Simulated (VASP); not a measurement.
# BeTe (F-43m) in VASP: notebook

The runs below take BeTe through single point, with PBE, PBEsol, r2SCAN.

Everything below comes from runs of VASP 6.6.1. Logs are shortened: lines on timing, memory, paths and dates and some standing lists are left out, and cuts for length are marked.

**1. The cell of the first run**

The structure is cubic, space group F-43m (No. 216). The conventional cell has a = 5.657 Å, b = 5.657 Å, c = 5.657 Å, α = 90.00°, β = 90.00°, γ = 90.00°. Be (site symmetry -43m) has 4 Te at 2.45 Å within 3.2 Å. Te (site symmetry -43m) has 4 Be at 2.45 Å within 3.2 Å.

**2. Single point, PBE**

INCAR reads:

```
SYSTEM = BeTe
  PREC = Accurate
  ENCUT = 600
  EDIFF = 1E-6
  ISMEAR = 0
  SIGMA = 0.01
  LREAL = .False.
  LASPH = .True.
  NELM = 120
  ALGO = Normal
  ISIF = 2
  LWAVE = .False.
  LCHARG = .False.
  GGA = PE
  NBANDS = 11
  GGA_COMPAT = .False.
```

KPOINTS reads:

```
Automatic mesh
0
Gamma
  4 4 4
  0 0 0
```

POSCAR reads:

```
BeTe
1.0
    0.0000000000      2.8286228760      2.8286228760
    2.8286228760      0.0000000000      2.8286228760
    2.8286228760      2.8286228760      0.0000000000
Be Te
1 1
Direct
    0.0000000000      0.0000000000      0.0000000000
    0.2500000000      0.2500000000      0.2500000000
```

Potentials or basis: VASP PAW PBE potentials, release 64 (Be, Te).

Run with:

```
cat potpaw_PBE.64/Be/POTCAR potpaw_PBE.64/Te/POTCAR > POTCAR
mpirun -np 1 vasp_std > vasp.out
```

OUTCAR:

```text
SYSTEM = BeTe
   PREC = Accurate
   ENCUT = 600
   EDIFF = 1E-6
   ISMEAR = 0
   LREAL = .False.
   LASPH = .True.
   NELM = 120
   ISIF = 2
   GGA = PE

 ion  position               nearest neighbor table
   1  0.000  0.000  0.000-   2 2.45   2 2.45   2 2.45   2 2.45
   2  0.250  0.250  0.250-   1 2.45   1 2.45   1 2.45   1 2.45

  LATTYP: Found a face centered cubic cell.
 ALAT       =     5.6572457520

  Lattice vectors:

 A1 = (   0.0000000000,   2.8286228760,   2.8286228760)
 A2 = (   2.8286228760,   0.0000000000,   2.8286228760)
 A3 = (   2.8286228760,   2.8286228760,   0.0000000000)

Analysis of symmetry for initial positions (statically):
=====================================================================
 Subroutine PRICEL returns:
 Original cell was already a primitive cell.

 Routine SETGRP: Setting up the symmetry group for a
 face centered cubic supercell.

 Subroutine GETGRP returns: Found 24 space group operations
 (whereof 24 operations were pure point group operations)
 out of a pool of 48 trial point group operations.

The static configuration has the point symmetry T_d .

Analysis of symmetry for dynamics (positions and initial velocities):
=====================================================================
 Subroutine PRICEL returns:
 Original cell was already a primitive cell.

 Routine SETGRP: Setting up the symmetry group for a
 face centered cubic supercell.

 Subroutine GETGRP returns: Found 24 space group operations
 (whereof 24 operations were pure point group operations)
 out of a pool of 48 trial point group operations.

The dynamic configuration has the point symmetry T_d .

 Subroutine INISYM returns: Found 24 space group operations
 (whereof 24 operations are pure point group operations),
 and found     1 'primitive' translations

----------------------------------------------------------------------------------------

                                     Primitive cell

  volume of cell :      45.2642

  direct lattice vectors                    reciprocal lattice vectors
     0.000000000  2.828622876  2.828622876    -0.176764462  0.176764462  0.176764462
     2.828622876  0.000000000  2.828622876     0.176764462 -0.176764462  0.176764462
     2.828622876  2.828622876  0.000000000     0.176764462  0.176764462 -0.176764462

  length of vectors
     4.000276834  4.000276834  4.000276834     0.306165029  0.306165029  0.306165029

  position of ions in fractional coordinates (direct lattice)
     0.000000000  0.000000000  0.000000000
     0.250000000  0.250000000  0.250000000

  ion indices of the primitive-cell ions
   primitive index   ion index
                 1           1
                 2           2

----------------------------------------------------------------------------------------

 KPOINTS: Automatic mesh

Automatic generation of k-mesh.
 Grid dimensions read from file:
 generate k-points for:    4    4    4

 Generating k-lattice:

  Cartesian coordinates                     Fractional coordinates (reciprocal lattice)
    -0.044191115  0.044191115  0.044191115     0.250000000  0.000000000  0.000000000
     0.044191115 -0.044191115  0.044191115     0.000000000  0.250000000  0.000000000
     0.044191115  0.044191115 -0.044191115     0.000000000  0.000000000  0.250000000

  Length of vectors
     0.076541257  0.076541257  0.076541257

  Shift w.r.t. Gamma in fractional coordinates (k-lattice)
     0.000000000  0.000000000  0.000000000

 Subroutine IBZKPT returns following result:
 ===========================================

 Found      8 irreducible k-points:

 Following reciprocal coordinates:
            Coordinates               Weight
  0.000000  0.000000  0.000000      1.000000
  0.250000  0.000000  0.000000      8.000000
  0.500000  0.000000  0.000000      4.000000
  0.250000  0.250000  0.000000      6.000000
  0.500000  0.250000  0.000000     24.000000
 -0.250000  0.250000  0.000000     12.000000
  0.500000  0.500000  0.000000      3.000000
 -0.250000  0.500000  0.250000      6.000000
   k-points           NKPTS =      8   k-points in BZ     NKDIM =      8   number of bands    NBANDS=     11
   number of dos      NEDOS =    301   number of ions     NIONS =      2
   total plane-waves  NPLWV =  32768
   dimension x,y,z NGX =    32 NGY =   32 NGZ =   32
   dimension x,y,z NGXF=    64 NGYF=   64 NGZF=   64
   ions per type =               1   1
   NGX,Y,Z   is equivalent  to a cutoff of  13.30, 13.30, 13.30 a.u.
   NGXF,Y,Z  is equivalent  to a cutoff of  26.60, 26.60, 26.60 a.u.
 SYSTEM =  BeTe
   PREC   = accura    normal or accurate (medium, high low for compatibility)
   ISTART =      0    job   : 0-new  1-cont  2-samecut
   ICHARG =      2    charge: 1-file 2-atom 10-const
   ISPIN  =      1    spin polarized calculation?
   LNONCOLLINEAR =      F non collinear calculations
   LSORBIT =      F    spin-orbit coupling
   LASPH  =      T    aspherical Exc in radial PAW
   ENCUT  =  600.0 eV  44.10 Ry    6.64 a.u.   7.99  7.99  7.99*2*pi/ulx,y,z
   NELM   =    120;   NELMIN=  2; NELMDL= -5     # of ELM steps
   EDIFF  = 0.1E-05   stopping-criterion for ELM
   LREAL  =      F    real-space projection
   EDIFFG = 0.1E-04   stopping-criterion for IOM
   NSW    =      0    number of steps for IOM
   IBRION =     -1    ionic relax: 0-MD 1-quasi-New 2-CG
   NFREE  =      0    steps in history (QN), initial steepest desc. (CG)
   ISIF   =      2    stress and relaxation
   ISYM   =      2    0-nonsym 1-usesym 2-fastsym
   POTIM  = 0.5000    time-step for ionic-motion
   TEBEG  =    0.0;   TEEND  =   0.0 temperature during run
   PSTRESS=    0.0 pullay stress
   NELECT =       8.0000    total number of electrons
   NUPDOWN=      -1.0000    fix difference up-down
   EMIN   =  10.00;   EMAX   =-10.00  energy-range for DOS
   EFERMI =   0.00;   METHOD = LEGACY
   ISMEAR =     0;   SIGMA  =   0.01  broadening in eV -4-tet -1-fermi 0-gaus
   EFERMI_NEDOS =   21; number of points for ismear=-14 and -15
   IALGO  =     38    algorithm
   IMIX   =      4    mixing-type and parameters
     AMIX     =   0.40;   BMIX     =  1.00
     AMIX_MAG =   1.60;   BMIX_MAG =  1.00
  volume/ion in A,a.u.               =      22.63       152.73
  Fermi-wavevector in a.u.,A,eV,Ry     =   0.918727  1.736142 11.484122  0.844059
  Thomas-Fermi vector in A             =   2.043841
   LORBIT       =      0    0 simple, 1 ext, 2 COOP (PROOUT), +10 PAW based schemes
   GGA     = PE    functional components
   LHFCALC =     F    Hartree Fock is set to
   AEXX    =    0.0000 exact exchange contribution
   IVDW    =     0    specifies the selected vdW correction
   LEPSILON=     F    determine dielectric tensor
   LRPA    =     F    only Hartree local field effects (RPA)
 non-spin polarized calculation
 Gauss-broadening in eV      SIGMA  =   0.01
  energy-cutoff  :      600.00
  volume of cell :       45.26
 maximum number of plane-waves:      1540
   NGX = 15   NGY = 15   NGZ = 15

 number of electron       8.0000000 magnetization

 Free energy of the ion-electron system (eV)
  ---------------------------------------------------
  ext. energy  EPLUGINS =         0.00000000
  ---------------------------------------------------
  free energy    TOTEN  =        -7.54724287 eV

  energy without entropy =       -7.54724287  energy(sigma->0) =       -7.54724287

 E-fermi :   5.0866     XC(G=0):  -8.9893

 val. band max:        4.9691220350   @ k =   0.0000   0.0000   0.0000
 cond. band min:       6.9658175278   @ k =   0.5000   0.5000   0.0000
 fundamental gap:      1.9966954927
 Fermi energy:         5.0865789879

 k-point     1 :       0.0000    0.0000    0.0000
  band No.  band energies     occupation
      1      -7.2384      2.00000
      2       4.9691      2.00000
      3       4.9691      2.00000
      4       4.9691      2.00000
      5       8.5773      0.00000
      6       8.5773      0.00000
      7       8.5773      0.00000
      8       8.6914      0.00000
      9      13.2604      0.00000
     10      15.1752      0.00000
     11      15.1752      0.00000

 k-point     2 :       0.2500    0.0000    0.0000
  band No.  band energies     occupation
      1      -6.6939      2.00000
      2       1.6914      2.00000
      3       4.3078      2.00000
      4       4.3078      2.00000
      5       8.2454      0.00000
      6       9.4403      0.00000
      7       9.4403      0.00000
      8      11.9268      0.00000
      9      13.9877      0.00000
     10      13.9877      0.00000
     11      14.0016      0.00000

 k-point     3 :       0.5000    0.0000    0.0000
  band No.  band energies     occupation
      1      -5.9241      2.00000
      2      -0.4935      2.00000
      3       3.8562      2.00000
      4       3.8562      2.00000
      5       8.0023      0.00000
      6       9.5529      0.00000
      7       9.5529      0.00000
      8      12.7852      0.00000
      9      15.8435      0.00000
     10      16.4129      0.00000
     11      16.4129      0.00000

 k-point     4 :       0.2500    0.2500    0.0000
  band No.  band energies     occupation
      1      -6.5083      2.00000
      2       2.0956      2.00000
      3       3.3194      2.00000
      4       3.3194      2.00000
      5       7.5816      0.00000
      6       9.3491      0.00000
      7      11.3664      0.00000
      8      11.3664      0.00000
      9      13.5370      0.00000
     10      15.6974      0.00000
     11      16.1419      0.00000

 k-point     5 :       0.5000    0.2500    0.0000
  band No.  band energies     occupation
      1      -5.7167      2.00000
      2       0.1853      2.00000
      3       2.0265      2.00000
      4       2.9855      2.00000
      5       7.9372      0.00000
      6      10.4755      0.00000
      7      11.4342      0.00000
      8      11.7745      0.00000
      9      15.2740      0.00000
     10      16.6823      0.00000
     11      17.2526      0.00000

 k-point     6 :      -0.2500    0.2500    0.0000
  band No.  band energies     occupation
      1      -5.9930      2.00000
      2       0.6670      2.00000
      3       1.8519      2.00000
      4       3.7841      2.00000
      5       8.7075      0.00000
      6      10.4674      0.00000
      7      11.0931      0.00000
      8      11.5475      0.00000
      9      13.3642      0.00000
     10      14.7823      0.00000
     11      17.2675      0.00000

 k-point     7 :       0.5000    0.5000    0.0000
  band No.  band energies     occupation
      1      -5.4436      2.00000
      2      -0.0819      2.00000
      3       2.3691      2.00000
      4       2.3691      2.00000
      5       6.9658      0.00000
      6       7.6437      0.00000
      7      14.5810      0.00000
      8      14.5810      0.00000
      9      16.4279      0.00000
     10      17.8380      0.00000
     11      18.3255      0.00000

 k-point     8 :      -0.2500    0.5000    0.2500
  band No.  band energies     occupation
      1      -5.4114      2.00000
      2       0.4346      2.00000
      3       1.3411      2.00000
      4       1.8203      2.00000
      5      10.2430      0.00000
      6      10.4853      0.00000
      7      10.5163      0.00000
      8      11.0846      0.00000
      9      15.7798      0.00000
     10      16.5807      0.00000
     11      17.7243      0.00000

------------------------ aborting loop because EDIFF is reached ----------------------------------------

  FORCE on cell =-STRESS in cart. coord.  units (eV):
  Direction    XX          YY          ZZ          XY          YZ          ZX
  --------------------------------------------------------------------------------------
  -------------------------------------------------------------------------------------
  Total        0.2180262      0.2180262      0.2180262     -0.0000000      0.0000000     -0.0000000
  in kB        7.7172761      7.7172761      7.7172761     -0.0000000      0.0000000     -0.0000000
  external PRESSURE =       7.7172761 kB  Pullay stress =       0.0000000 kB

 VOLUME and BASIS-vectors are now :
 -----------------------------------------------------------------------------
  energy-cutoff  :      600.00
  volume of cell :       45.26
      direct lattice vectors                 reciprocal lattice vectors
     0.000000000  2.828622876  2.828622876    -0.176764462  0.176764462  0.176764462
     2.828622876  0.000000000  2.828622876     0.176764462 -0.176764462  0.176764462
     2.828622876  2.828622876  0.000000000     0.176764462  0.176764462 -0.176764462

 POSITION                                       TOTAL-FORCE (eV/Angst)
 -----------------------------------------------------------------------------------
      0.00000      0.00000      0.00000         0.000000      0.000000     -0.000000
      1.41431      1.41431      1.41431        -0.000000     -0.000000      0.000000
 -----------------------------------------------------------------------------------
    total drift:                                0.000000      0.000000      0.000000

  FREE ENERGIE OF THE ION-ELECTRON SYSTEM (eV)
  ---------------------------------------------------
  free  energy   TOTEN  =        -7.5472428719 eV

  energy  without entropy=       -7.5472428719  energy(sigma->0) =       -7.54724287
```

It took 10 s on 1 thread of Intel Xeon 8259CL, shared host; peak memory 0.17 GiB.

What came out:

```yaml
Free_energy: -7.5472 eV
Pressure: 0.8 GPa
Band_gap_on_the_k_mesh: 2.00 eV, indirect (least direct gap 3.61 eV)
```

Levels at points of the mesh, in eV from the valence-band top:
| k point | band 1 | band 2 | band 3 | band 4 | band 5 | band 6 | band 7 | band 8 |
| --- | --- | --- | --- | --- | --- | --- | --- | --- |
| (0.00, 0.00, 0.00) | -12.21 | 0.00 | 0.00 | 0.00 | 3.61 | 3.61 | 3.61 | 3.72 |
| (0.50, 0.00, 0.00) | -10.89 | -5.46 | -1.11 | -1.11 | 3.03 | 4.58 | 4.58 | 7.82 |
| (0.50, 0.50, 0.00) | -10.41 | -5.05 | -2.60 | -2.60 | 2.00 | 2.67 | 9.61 | 9.61 |

Caveat: the k points lie up to 0.48 Å⁻¹ apart; spin-orbit coupling is left out, which moves the levels of the heavy elements.

**3. Single point, PBEsol**

INCAR reads:

```
PREC = Accurate
ENCUT = 600
EDIFF = 1E-6
ISMEAR = 0
SIGMA = 0.01
LREAL = False
LASPH = True
NELM = 120
ALGO = Normal
ISIF = 2
LWAVE = False
LCHARG = False
GGA = PS
NBANDS = 11
GGA_COMPAT = False
```

KPOINTS reads:

```
Automatic mesh
0
Gamma
  4 4 4
```

POSCAR is that of step 2.

Potentials or basis: VASP PAW PBE potentials, release 64 (Be, Te).

Run with:

```
cat potpaw_PBE.64/Be/POTCAR potpaw_PBE.64/Te/POTCAR > POTCAR
mpirun -np 1 vasp_std > vasp.out
```

Run time: 8.2 s. Hardware: 1 thread of Intel Xeon 8259CL, shared host; peak memory 0.17 GiB.

The run converged. Its results:

```yaml
Free_energy: -8.1312 eV
Pressure: -0.9 GPa
Band_gap_on_the_k_mesh: 1.87 eV, indirect (least direct gap 3.60 eV)
```

Levels at points of the mesh, in eV from the valence-band top:
```tsv
k point	band 1	band 2	band 3	band 4	band 5	band 6	band 7	band 8
(0.00, 0.00, 0.00)	-12.24	0.00	0.00	0.00	3.60	3.60	3.60	3.63
(0.50, 0.00, 0.00)	-10.92	-5.50	-1.11	-1.11	2.99	4.55	4.55	7.66
(0.50, 0.50, 0.00)	-10.44	-5.07	-2.61	-2.61	1.87	2.62	9.61	9.61
```

Caveat: the k points lie up to 0.48 Å⁻¹ apart; the PAW data sets were made with another functional, which shifts forces and pressure a little; spin-orbit coupling is left out, which moves the levels of the heavy elements. A k mesh can miss the band edges.

**4. Single point, r2SCAN**

POSCAR is that of step 3.

INCAR.step1 reads:

```
SYSTEM = BeTe
PREC = Accurate
ENCUT = 660
ISMEAR = 0
SIGMA = 0.01
LREAL = .FALSE.
LASPH = .TRUE.
NELM = 120
NBANDS = 11
GGA = PE
ALGO = Normal
EDIFF = 1E-5
LWAVE = .TRUE.
LCHARG = .FALSE.
GGA_COMPAT = .FALSE.
```

INCAR.step2 reads:

```
SYSTEM = BeTe
PREC = Accurate
ENCUT = 660
EDIFF = 1E-6
ISMEAR = 0
SIGMA = 0.01
LREAL = .FALSE.
LASPH = .TRUE.
NELM = 120
ALGO = Normal
ISIF = 2
LWAVE = .FALSE.
LCHARG = .FALSE.
METAGGA = R2SCAN
LMIXTAU = .TRUE.
NBANDS = 11
ISTART = 1
GGA_COMPAT = .FALSE.
```

KPOINTS reads:

```
Automatic mesh
0
G
  4 4 4
  0 0 0
```

Run with:

```
cat potpaw_PBE.64/Be/POTCAR potpaw_PBE.64/Te/POTCAR > POTCAR
cp INCAR.step1 INCAR
mpirun -np 1 vasp_std > vasp.out
cp INCAR.step2 INCAR
mpirun -np 1 vasp_std > vasp.out
```

Run time: 67 s. Hardware: 1 thread of Intel Xeon 8259CL, shared host; peak memory 0.22 GiB.

Results (log left out):

| Item | Value |
| --- | --- |
| Free energy | -30.6131 eV |
| Pressure | 0.6 GPa |
| Band gap on the k mesh | 2.36 eV, indirect (least direct gap 4.02 eV) |

Levels at points of the mesh, in eV from the valence-band top:
```
           k point  band 2  band 3  band 4  band 5  band 6  band 7
(0.00, 0.00, 0.00)    0.00    0.00    0.00    4.02    4.02    4.02
(0.50, 0.00, 0.00)   -5.68   -1.15   -1.15    3.51    5.02    5.02
(0.50, 0.50, 0.00)   -5.27   -2.70   -2.70    2.36    3.00   10.48
```

Caveat: the k points lie up to 0.48 Å⁻¹ apart; the PAW data sets were made with another functional, which shifts forces and pressure a little; spin-orbit coupling is left out, which moves the levels of the heavy elements.

**5. Summary**

| level | cutoff (eV) | gap on the mesh (eV) | pressure (GPa) |
| --- | --- | --- | --- |
| PBE | 600 | 2.00 | 0.8 |
| PBEsol | 600 | 1.87 | -0.9 |
| r2SCAN | 660 | 2.36 | 0.6 |

Alike in all rows: task single point; potentials or basis VASP PAW PBE potentials, release 64 (Be, Te); no spin polarisation; cell as given; k mesh 4 × 4 × 4; smearing gaussian 0.01 eV.

Caveats: all runs use coarse meshes; spin-orbit coupling is left out, which moves the levels of the heavy elements; the PAW data sets were made with another functional, which shifts forces and pressure a little (some runs).

Total energies depend on the potentials used, so only differences within one code and one set of settings carry meaning.
